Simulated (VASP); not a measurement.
Here is a VASP 6.6.1 calculation.

INCAR

```
PREC     = Accurate       # precision mode
ENCUT    = 520            # plane-wave cutoff, eV
EDIFF    = 1E-7           # SCF threshold, eV
ISMEAR   = -1             # smearing method
SIGMA    = 0.05           # smearing width, eV
LREAL    = False          # projectors in reciprocal space
LASPH    = True           # aspherical terms in the spheres
NELM     = 60             # most SCF steps
ALGO     = Normal         # electronic algorithm
ISIF     = 2              # what is computed and relaxed
LWAVE    = False          # write WAVECAR
LCHARG   = False          # write CHGCAR
GGA      = PE             # functional
NBANDS   = 24             # bands
```

File KPOINTS:

```
Automatic mesh
0
Gamma
  9 9 9
```

File POSCAR:

```
TaAs
1.0
   -1.7390314958      1.7390314958      5.8679415361
    1.7390314958     -1.7390314958      5.8679415361
    1.7045952286      1.7045952286     -5.8679415361
Ta As
2 2
Direct
    0.5000356759      0.5000356759      0.0000000000
    0.2500356759      0.7500356759      0.5000000000
    0.0825637441      0.0825637441      0.0000000000
    0.8325637441      0.3325637441      0.5000000000
```

Potentials or basis: VASP PAW PBE potentials, release 64 (Ta_pv, As).

Command:

```console
$ cat potpaw_PBE.64/Ta_pv/POTCAR potpaw_PBE.64/As/POTCAR > POTCAR
$ mpirun -np 1 vasp_std > vasp.out
```

Estimate the largest force.

0.006 eV/Å.

Estimate the band gap on the k mesh.

0.01 eV (least direct gap 0.06 eV).

Predict the pressure.

2.7 GPa.

Forces on the atoms (eV/Å):
```
Ta   0.000  0.000 -0.006
Ta   0.000  0.000 -0.006
As   0.000  0.000  0.006
As   0.000  0.000  0.006
```

Caveat: the smearing spreads over this small gap; spin-orbit coupling is left out, which moves the levels of the heavy elements. A k mesh can miss the band edges.

The PBE single point behind this (4 atoms in its input) took 11 min of wall time on one MPI rank of Intel Xeon 6975P-C (Granite Rapids). The host was shared, so the time is rough.
